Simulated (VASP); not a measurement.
# AgAs2 (P6/mmm) in VASP: further runs

The runs below take AgAs2 through single point, relaxation of cell and atoms, with PBE.

Everything below comes from runs of VASP 6.6.1. Logs are shortened: lines on timing, memory, paths and dates and some standing lists are left out, and cuts for length are marked.

### 1 The cell of the first run

Symmetry: P6/mmm, No. 191, hexagonal system. The conventional cell has a = 3.943 Å, b = 3.943 Å, c = 4.258 Å, α = 90.00°, β = 90.00°, γ = 120.00°. Within 4.3 Å of Ag (site symmetry 6/mmm) lie 12 As at 3.12 Å and 8 Ag at 3.94 to 4.26 Å. As (site symmetry -6m2) has 3 As at 2.28 Å and 6 Ag at 3.12 Å within 3.2 Å.

### 2 Single point, PBE

Input file INCAR:

```
SYSTEM = AgAs2
ALGO = Normal ; EDIFF = 1E-6
ENCUT = 500 ; GGA = PE
GGA_COMPAT = .FALSE. ; ISIF = 2
ISMEAR = 0 ; LASPH = .TRUE.
LCHARG = .TRUE. ; LELF = .TRUE.
LREAL = .FALSE. ; LVHAR = .TRUE.
LWAVE = .FALSE. ; NBANDS = 18
NELM = 120 ; PREC = Accurate
SIGMA = 0.1
```

Input file KPOINTS:

```
k-points
0
G
  6 6 4
  0 0 0
```

Input file POSCAR:

```
AgAs2
1.0
    3.9433024715      0.0000000000      0.0000000000
   -1.9716512357      3.4150001151      0.0000000000
    0.0000000000      0.0000000000      4.2577186154
Ag As
1 2
Direct
    0.0000000000      0.0000000000      0.0000000000
    0.3333333333      0.6666666667      0.5000000000
    0.6666666667      0.3333333333      0.5000000000
```

Potentials or basis: VASP PAW PBE potentials, release 64 (Ag, As).

Started as:

```bash
$ cat potpaw_PBE.64/Ag/POTCAR potpaw_PBE.64/As/POTCAR > POTCAR
$ mpirun -np 1 vasp_std > vasp.out
```

OUTCAR:

```text
SYSTEM = AgAs2
   EDIFF = 1E-6
   ENCUT = 500
   GGA = PE
   ISIF = 2
   ISMEAR = 0
   LASPH = .TRUE.
   LREAL = .FALSE.
   NELM = 120
   PREC = Accurate

 ion  position               nearest neighbor table
   1  0.000  0.000  0.000-   2 3.12   3 3.12   2 3.12   3 3.12   2 3.12   2 3.12   3 3.12   3 3.12
                             3 3.12   3 3.12   2 3.12   2 3.12
   2  0.333  0.667  0.500-   3 2.28   3 2.28   3 2.28   1 3.12   1 3.12   1 3.12   1 3.12   1 3.12
                             1 3.12
   3  0.667  0.333  0.500-   2 2.28   2 2.28   2 2.28   1 3.12   1 3.12   1 3.12   1 3.12   1 3.12
                             1 3.12

  LATTYP: Found a hexagonal cell.
 ALAT       =     3.9433024715
 C/A-ratio  =     1.0797342193

  Lattice vectors:

 A1 = (   3.9433024715,   0.0000000000,   0.0000000000)
 A2 = (  -1.9716512357,   3.4150001151,   0.0000000000)
 A3 = (   0.0000000000,   0.0000000000,   4.2577186154)

Analysis of symmetry for initial positions (statically):
=====================================================================
 Subroutine PRICEL returns:
 Original cell was already a primitive cell.

 Routine SETGRP: Setting up the symmetry group for a
 hexagonal supercell.

 Subroutine GETGRP returns: Found 24 space group operations
 (whereof 24 operations were pure point group operations)
 out of a pool of 24 trial point group operations.

The static configuration has the point symmetry D_6h.

Analysis of symmetry for dynamics (positions and initial velocities):
=====================================================================
 Subroutine PRICEL returns:
 Original cell was already a primitive cell.

 Routine SETGRP: Setting up the symmetry group for a
 hexagonal supercell.

 Subroutine GETGRP returns: Found 24 space group operations
 (whereof 24 operations were pure point group operations)
 out of a pool of 24 trial point group operations.

The dynamic configuration has the point symmetry D_6h.

 Subroutine INISYM returns: Found 24 space group operations
 (whereof 24 operations are pure point group operations),
 and found     1 'primitive' translations

----------------------------------------------------------------------------------------

                                     Primitive cell

  volume of cell :      57.3360

[... 76 lines left out ...]
 SYSTEM =  AgAs2
   PREC   = accura    normal or accurate (medium, high low for compatibility)
   ISTART =      0    job   : 0-new  1-cont  2-samecut
   ICHARG =      2    charge: 1-file 2-atom 10-const
   ISPIN  =      1    spin polarized calculation?
   LNONCOLLINEAR =      F non collinear calculations
   LSORBIT =      F    spin-orbit coupling
   LASPH  =      T    aspherical Exc in radial PAW
   ENCUT  =  500.0 eV  36.75 Ry    6.06 a.u.   7.19  7.19  7.76*2*pi/ulx,y,z
   NELM   =    120;   NELMIN=  2; NELMDL= -5     # of ELM steps
   EDIFF  = 0.1E-05   stopping-criterion for ELM
   LREAL  =      F    real-space projection
[... 7 lines left out ...]
   TEBEG  =    0.0;   TEEND  =   0.0 temperature during run
   PSTRESS=    0.0 pullay stress
   NELECT =      21.0000    total number of electrons
   NUPDOWN=      -1.0000    fix difference up-down
   EMIN   =  10.00;   EMAX   =-10.00  energy-range for DOS
   EFERMI =   0.00;   METHOD = LEGACY
   ISMEAR =     0;   SIGMA  =   0.10  broadening in eV -4-tet -1-fermi 0-gaus
   EFERMI_NEDOS =   21; number of points for ismear=-14 and -15
   IALGO  =     38    algorithm
   IMIX   =      4    mixing-type and parameters
     AMIX     =   0.40;   BMIX     =  1.00
     AMIX_MAG =   1.60;   BMIX_MAG =  1.00
  volume/ion in A,a.u.               =      19.11       128.97
  Fermi-wavevector in a.u.,A,eV,Ry     =   1.171310  2.213456 18.666759  1.371968
  Thomas-Fermi vector in A             =   2.307756
   LORBIT       =      0    0 simple, 1 ext, 2 COOP (PROOUT), +10 PAW based schemes
   GGA     = PE    functional components
   LHFCALC =     F    Hartree Fock is set to
   AEXX    =    0.0000 exact exchange contribution
   IVDW    =     0    specifies the selected vdW correction
   LEPSILON=     F    determine dielectric tensor
   LRPA    =     F    only Hartree local field effects (RPA)
 non-spin polarized calculation
 Gauss-broadening in eV      SIGMA  =   0.10
  energy-cutoff  :      500.00
  volume of cell :       57.34
 maximum number of plane-waves:      1476
 NGX is ok and might be reduce to    30

 number of electron      20.9999997 magnetization

 Free energy of the ion-electron system (eV)
  ---------------------------------------------------
  ext. energy  EPLUGINS =         0.00000000
  ---------------------------------------------------
  free energy    TOTEN  =        -9.19369855 eV

  energy without entropy =       -9.18471477  energy(sigma->0) =       -9.18920666

 E-fermi :   6.9539     XC(G=0): -10.7788

 val. band max:        6.8339465293   @ k =   0.3333   0.1667   0.2500
 cond. band min:       7.0158529088   @ k =   0.3333   0.1667   0.0000
 fundamental gap:      0.1819063795
 Fermi energy:         6.9539149195

 k-point     1 :       0.0000    0.0000    0.0000
  band No.  band energies     occupation
      1      -8.9002      2.00000
      2       1.6054      2.00000
      3       1.6054      2.00000
      4       2.1475      2.00000
      5       2.1780      2.00000
      6       2.2085      2.00000
[... 418 lines left out ...]
      5       2.0111      2.00000
      6       2.7228      2.00000
[... 10 lines left out ...]
     17      17.9512      0.00000
     18      18.9172      0.00000

------------------------ aborting loop because EDIFF is reached ----------------------------------------

  FORCE on cell =-STRESS in cart. coord.  units (eV):
  Direction    XX          YY          ZZ          XY          YZ          ZX
  --------------------------------------------------------------------------------------
  -------------------------------------------------------------------------------------
  Total       13.4895314     13.4895314      0.6700071      0.0000000      0.0000000     -0.0000000
  in kB      376.9464649    376.9464649     18.7224293      0.0000000      0.0000000     -0.0000000
  external PRESSURE =     257.5384530 kB  Pullay stress =       0.0000000 kB

 VOLUME and BASIS-vectors are now :
 -----------------------------------------------------------------------------
  energy-cutoff  :      500.00
  volume of cell :       57.34
      direct lattice vectors                 reciprocal lattice vectors
     3.943302472  0.000000000  0.000000000     0.253594546  0.146412879  0.000000000
    -1.971651236  3.415000115  0.000000000     0.000000000  0.292825759  0.000000000
     0.000000000  0.000000000  4.257718615     0.000000000  0.000000000  0.234867564

 POSITION                                       TOTAL-FORCE (eV/Angst)
 -----------------------------------------------------------------------------------
      0.00000      0.00000      0.00000        -0.000000      0.000000      0.000000
     -0.00000      2.27667      2.12886        -0.000000      0.000000      0.000000
      1.97165      1.13833      2.12886         0.000000     -0.000000      0.000000
 -----------------------------------------------------------------------------------
    total drift:                                0.000000     -0.000000      0.000000

  FREE ENERGIE OF THE ION-ELECTRON SYSTEM (eV)
  ---------------------------------------------------
  free  energy   TOTEN  =        -9.1936985525 eV

  energy  without entropy=       -9.1847147702  energy(sigma->0) =       -9.18920666
```

stdout:

```text
POSCAR found type information on POSCAR AgAs
 POSCAR found :  2 types and       3 ions
 scaLAPACK will be used
 LDA part: xc-table for (Slater+PW92), standard interpolation
 POSCAR, INCAR and KPOINTS ok, starting setup
 FFT: planning ... GRIDC
 FFT: planning ... GRID_SOFT
 FFT: planning ... GRID
 WAVECAR not read
 entering main loop
```

Wall time 26 s (1 thread of Intel Xeon (Emerald Rapids), shared host); peak memory 0.18 GiB.

What came out:

```
Free energy            : -9.1937 eV
Pressure               : 25.8 GPa
Band gap on the k mesh : zero (an odd number of electrons rules out a gap without spin polarisation)
```

Levels at points of the mesh, in eV from the Fermi level:
| k point | band 7 | band 8 | band 9 | band 10 | band 11 | band 12 | band 13 | band 14 |
| --- | --- | --- | --- | --- | --- | --- | --- | --- |
| (0.00, 0.00, 0.00) | -4.39 | -4.39 | -3.34 | -3.34 | -1.11 | 0.46 | 0.46 | 3.80 |
| (0.50, 0.00, 0.00) | -4.14 | -4.13 | -2.40 | -0.90 | -0.77 | 2.11 | 2.90 | 6.22 |
| (0.00, 0.00, 0.50) | -4.49 | -4.37 | -4.34 | -4.34 | 1.88 | 1.88 | 2.50 | 4.91 |
| (0.50, 0.00, 0.50) | -4.12 | -4.08 | -3.38 | -2.40 | -2.25 | 2.92 | 3.85 | 7.03 |

Caveat: the k points lie up to 0.37 Å⁻¹ apart, too coarse for converged energies and pressures of a metal; an odd number of electrons without spin polarisation forces a metal; a magnetic or distorted state may lie lower.

[end of part 1 of 2]

The gap in the log of VASP goes by the Fermi energy; the results here count the filled bands.